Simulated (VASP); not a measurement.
# CdTe (F-43m) in VASP: a series of runs, part 2 of 2

VASP 6.6.1. The steps go on from the part before.

## (3) Relaxation of cell and atoms, PBE

INCAR reads:

```
SYSTEM = CdTe
  ALGO = Normal
  EDIFF = 1E-7
  EDIFFG = -0.002
  ENCUT = 500
  GGA = PE
  GGA_COMPAT = .False.
  IBRION = 2
  ISIF = 3
  ISMEAR = 0
  LASPH = .True.
  LCHARG = .False.
  LREAL = .False.
  LWAVE = .False.
  NELM = 120
  NELMIN = 4
  NSW = 100
  PREC = Accurate
  SIGMA = 0.02
```

KPOINTS reads:

```
k-points
0
Gamma
  10 10 10
  0 0 0
```

POSCAR reads:

```
CdTe
1.0
    0.0000000000      3.3092551076      3.3092551076
    3.3092551076      0.0000000000      3.3092551076
    3.3092551076      3.3092551076      0.0000000000
Cd Te
1 1
Direct
    0.0000000000      0.0000000000      0.0000000000
    0.2500000000      0.2500000000      0.2500000000
```

Potentials or basis: VASP PAW PBE potentials, release 64 (Cd, Te).

Run with:

```console
> cat potpaw_PBE.64/Cd/POTCAR potpaw_PBE.64/Te/POTCAR > POTCAR
> mpirun -np 1 vasp_std > vasp.out
```

Run time: 67 s. Hardware: 1 thread of Intel Xeon 8481C, shared host; peak memory 0.24 GiB.

The run converged. Its results:

- Free energy: -4.8128 eV
- Relaxed volume: 36.34 Å³/atom
- Relaxed cell: a = 4.684 Å, b = 4.684 Å, c = 4.684 Å, α = 60.00°, β = 60.00°, γ = 60.00°
- Space group after relaxing (to 0.1 Å): F-43m (No. 216)
- Energy gained by relaxing: 0.0 meV/atom
- Ionic steps: 3
- Pressure after relaxing: 0.0 GPa
- Band gap on the k mesh: 0.57 eV

Final structure:
```
CELL_PARAMETERS angstrom
0.00000 3.31230 3.31230
3.31230 0.00000 3.31230
3.31230 3.31230 0.00000
ATOMIC_POSITIONS crystal
Cd 0.00000 0.00000 0.00000
Te 0.25000 0.25000 0.25000
```

Levels at points of the mesh, in eV from the valence-band top:
| k point | band 5 | band 6 | band 7 | band 8 | band 9 | band 10 | band 11 | band 12 | band 13 |
| --- | --- | --- | --- | --- | --- | --- | --- | --- | --- |
| (0.00, 0.00, 0.00) | -7.87 | -7.87 | 0.00 | 0.00 | 0.00 | 0.57 | 4.64 | 4.64 | 4.64 |
| (0.50, 0.00, 0.00) | -7.86 | -7.56 | -4.06 | -0.68 | -0.68 | 1.75 | 5.21 | 5.21 | 7.01 |
| (0.50, 0.50, 0.00) | -7.84 | -7.45 | -4.00 | -1.65 | -1.65 | 2.67 | 2.75 | 8.50 | 8.80 |

Caveat: semilocal functionals underestimate gaps, and a narrow one can read as zero; spin-orbit coupling is left out, which moves the levels of the heavy elements.

## (4) Single point, PBE

INCAR reads:

```
SYSTEM = CdTe
ALGO = Normal
EDIFF = 1E-6
ENCUT = 500
GGA = PE
GGA_COMPAT = .False.
ISIF = 2
ISMEAR = 0
LASPH = .True.
LCHARG = .False.
LREAL = .False.
LWAVE = .False.
NBANDS = 16
NELM = 120
PREC = Accurate
SIGMA = 0.02
```

KPOINTS is that of step 3.

POSCAR is that of step 3.

Run with:

```console
> cat potpaw_PBE.64/Cd/POTCAR potpaw_PBE.64/Te/POTCAR > POTCAR
> mpirun -np 1 vasp_std > vasp.out
```

Run time: 37 s. Hardware: 1 thread of Intel Xeon 8481C, shared host; peak memory 0.23 GiB.

It converged, with:

```
Free energy            : -4.8128 eV
Pressure               : 0.1 GPa
Band gap on the k mesh : 0.58 eV
```

Levels at points of the mesh, in eV from the valence-band top:
| k point | band 5 | band 6 | band 7 | band 8 | band 9 | band 10 | band 11 | band 12 | band 13 | band 14 |
| --- | --- | --- | --- | --- | --- | --- | --- | --- | --- | --- |
| (0.00, 0.00, 0.00) | -7.87 | -7.87 | 0.00 | 0.00 | 0.00 | 0.58 | 4.64 | 4.64 | 4.64 | 7.38 |
| (0.50, 0.00, 0.00) | -7.86 | -7.57 | -4.08 | -0.69 | -0.69 | 1.76 | 5.21 | 5.21 | 7.01 | 8.44 |
| (0.50, 0.50, 0.00) | -7.85 | -7.45 | -4.01 | -1.66 | -1.66 | 2.67 | 2.74 | 8.51 | 8.81 | 8.81 |

Caveat: semilocal functionals underestimate gaps, and a narrow one can read as zero; spin-orbit coupling is left out, which moves the levels of the heavy elements.

## (5) Single point, PBE

INCAR reads:

```
PREC = Accurate
ENCUT = 500
EDIFF = 1E-6
ISMEAR = 0
SIGMA = 0.02
LREAL = F
LASPH = T
NELM = 120
ALGO = Normal
ISIF = 2
LWAVE = F
LCHARG = F
GGA = PE
NBANDS = 16
GGA_COMPAT = F
```

KPOINTS reads:

```
Automatic mesh
0
Gamma
  10 10 10
```

POSCAR is that of step 4.

Potentials or basis: VASP PAW PBE potentials, release 64 (Cd, Te).

Run with:

```console
> cat potpaw_PBE.64/Cd/POTCAR potpaw_PBE.64/Te/POTCAR > POTCAR
> mpirun -np 1 vasp_std > vasp.out
```

OUTCAR:

```text
PREC = Accurate
   ENCUT = 500
   EDIFF = 1E-6
   ISMEAR = 0
   LREAL = F
   LASPH = T
   NELM = 120
   ISIF = 2
   GGA = PE

 ion  position               nearest neighbor table
   1  0.000  0.000  0.000-   2 2.87   2 2.87   2 2.87   2 2.87
   2  0.250  0.250  0.250-   1 2.87   1 2.87   1 2.87   1 2.87

  LATTYP: Found a face centered cubic cell.
 ALAT       =     6.6185102152

  Lattice vectors:

 A1 = (   0.0000000000,   3.3092551076,   3.3092551076)
 A2 = (   3.3092551076,   0.0000000000,   3.3092551076)
 A3 = (   3.3092551076,   3.3092551076,   0.0000000000)
[... 624 lines left out ...]
      3      -6.1911      2.00000
      4      -6.1350      2.00000
      5      -6.0568      2.00000
      6      -5.8402      2.00000
[... 8 lines left out ...]
     15      12.1637      0.00000
     16      13.2157      0.00000

 [... further k-points ...]
[... 5 lines left out ...]
  --------------------------------------------------------------------------------------
  -------------------------------------------------------------------------------------
  Total        0.0488959      0.0488959      0.0488959      0.0000000     -0.0000000      0.0000000
  in kB        1.0808417      1.0808417      1.0808417      0.0000000     -0.0000000      0.0000000
  external PRESSURE =       1.0808417 kB  Pullay stress =       0.0000000 kB

 VOLUME and BASIS-vectors are now :
 -----------------------------------------------------------------------------
  energy-cutoff  :      500.00
  volume of cell :       72.48
      direct lattice vectors                 reciprocal lattice vectors
     0.000000000  3.309255108  3.309255108    -0.151091404  0.151091404  0.151091404
     3.309255108  0.000000000  3.309255108     0.151091404 -0.151091404  0.151091404
     3.309255108  3.309255108  0.000000000     0.151091404  0.151091404 -0.151091404

 POSITION                                       TOTAL-FORCE (eV/Angst)
 -----------------------------------------------------------------------------------
      0.00000      0.00000      0.00000         0.000000     -0.000000      0.000000
      1.65463      1.65463      1.65463        -0.000000      0.000000     -0.000000
 -----------------------------------------------------------------------------------
    total drift:                               -0.000000     -0.000000     -0.000000

  FREE ENERGIE OF THE ION-ELECTRON SYSTEM (eV)
  ---------------------------------------------------
  free  energy   TOTEN  =        -4.8127841732 eV

  energy  without entropy=       -4.8127841732  energy(sigma->0) =       -4.81278417
```

OSZICAR:

```text
N       E                     dE             d eps       ncg     rms          rms(c)
DAV:   1     0.958312875482E+02    0.95831E+02   -0.79622E+03  1520   0.931E+02
DAV:   2    -0.147342225900E+01   -0.97305E+02   -0.92723E+02  1816   0.229E+02
DAV:   3    -0.501221913906E+01   -0.35388E+01   -0.35336E+01  1808   0.450E+01
DAV:   4    -0.504698939726E+01   -0.34770E-01   -0.34769E-01  2272   0.392E+00
DAV:   5    -0.504707919535E+01   -0.89798E-04   -0.89798E-04  1904   0.183E-01    0.494E+00
DAV:   6    -0.482623652917E+01    0.22084E+00   -0.37709E-01  1776   0.697E+00    0.414E+00
DAV:   7    -0.481138406937E+01    0.14852E-01   -0.10140E-01  1776   0.202E+00    0.163E+00
DAV:   8    -0.481233830227E+01   -0.95423E-03   -0.97121E-03  1680   0.110E+00    0.439E-01
DAV:   9    -0.481268910688E+01   -0.35080E-03   -0.97797E-04  1864   0.310E-01    0.941E-02
DAV:  10    -0.481274274905E+01   -0.53642E-04   -0.10648E-04  1888   0.100E-01    0.548E-02
DAV:  11    -0.481278506903E+01   -0.42320E-04   -0.81289E-05  1840   0.528E-02    0.369E-02
DAV:  12    -0.481278417321E+01    0.89582E-06   -0.31305E-06  1776   0.127E-02
   1 F= -.48127842E+01 E0= -.48127842E+01  d E =-.355882E-17
```

stdout:

```text
POSCAR found type information on POSCAR CdTe
 POSCAR found :  2 types and       2 ions
 scaLAPACK will be used
 LDA part: xc-table for (Slater+PW92), standard interpolation
 POSCAR, INCAR and KPOINTS ok, starting setup
 FFT: planning ... GRIDC
 FFT: planning ... GRID_SOFT
 FFT: planning ... GRID
 WAVECAR not read
 entering main loop
```

Wall time 31 s (1 thread of Intel Xeon 8481C, shared host); peak memory 0.23 GiB.

Results:

| Item | Value |
| --- | --- |
| Free energy | -4.8128 eV |
| Pressure | 0.1 GPa |
| Band gap on the k mesh | 0.58 eV |

Caveat: semilocal functionals underestimate gaps, and a narrow one can read as zero; spin-orbit coupling is left out, which moves the levels of the heavy elements.

## (6) Summary

| task | cell | k mesh | gap on the mesh (eV) | pressure (GPa) |
| --- | --- | --- | --- | --- |
| single point | as given | 8 × 8 × 8 | 0.58 | 0.1 |
| relaxation of cell and atoms | relaxed | 10 × 10 × 10 | 0.57 | 0.0 |
| single point | as given | 10 × 10 × 10 | 0.58 | 0.1 |

Alike in all rows: level PBE; potentials or basis VASP PAW PBE potentials, release 64 (Cd, Te); no spin polarisation; cutoff (eV) 500; smearing gaussian 0.02 eV.

Caveats: semilocal functionals underestimate gaps, and a narrow one can read as zero; spin-orbit coupling is left out, which moves the levels of the heavy elements.

Absolute energies hang on the potentials; compare differences alone.
